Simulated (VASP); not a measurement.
A run of VASP 6.6.1 is set up as follows.

The input INCAR:

```
SYSTEM = CrCuO2
ALGO = Normal ; EDIFF = 1E-6
ENCUT = 600 ; GGA = PE
GGA_COMPAT = .FALSE. ; ISIF = 2
ISMEAR = 0 ; LASPH = .TRUE.
LCHARG = .FALSE. ; LREAL = .FALSE.
LWAVE = .FALSE. ; NBANDS = 26
NELM = 120 ; PREC = Accurate
SIGMA = 0.05
```

Contents of KPOINTS:

```
k-points
0
G
  14 14 14
  0 0 0
```

File POSCAR:

```
CrCuO2
1.0
    1.3384417532      0.7727497065      6.1062744681
   -1.3384417532      0.7727497065      6.1062744681
    0.0000000000     -1.5454994130      6.1062744681
Cr Cu O
1 1 2
Direct
    0.5000000000      0.5000000000      0.5000000000
    0.0000000000      0.0000000000      0.0000000000
    0.1019991560      0.1019991560      0.1019991560
    0.8980008440      0.8980008440      0.8980008440
```

Potentials or basis: VASP PAW PBE potentials, release 64 (Cr_pv, Cu, O).

The run is started by

```bash
$ cat potpaw_PBE.64/Cr_pv/POTCAR potpaw_PBE.64/Cu/POTCAR potpaw_PBE.64/O/POTCAR > POTCAR
$ mpirun -np 1 vasp_std > vasp.out
```

What does it give for the pressure?

8.2 GPa.

What does it give for the largest force?

0.006 eV/Å.

What does it give for the band gap on the k mesh?

Zero (an odd number of electrons rules out a gap without spin polarisation).

Forces in eV/Å, atoms in the order of the input:
```
Cr   0.000  0.000  0.000
Cu   0.000  0.000  0.000
O    0.000  0.000 -0.006
O    0.000  0.000  0.006
```

Caveat: the cell stands under pressure; an odd number of electrons without spin polarisation forces a metal; a magnetic or distorted state may lie lower; the run has no spin polarisation; semilocal functionals often make such compounds metallic where correlation or magnetic order opens a gap, which also shifts bond lengths. Spin polarisation is off, so any magnetic state and its effect on volume and gap are missing.

Run time: the PBE single point behind this (4 atoms in its input) took 12 min on one MPI rank of Intel Xeon 6975P-C (Granite Rapids). The host was shared, so the time is rough.
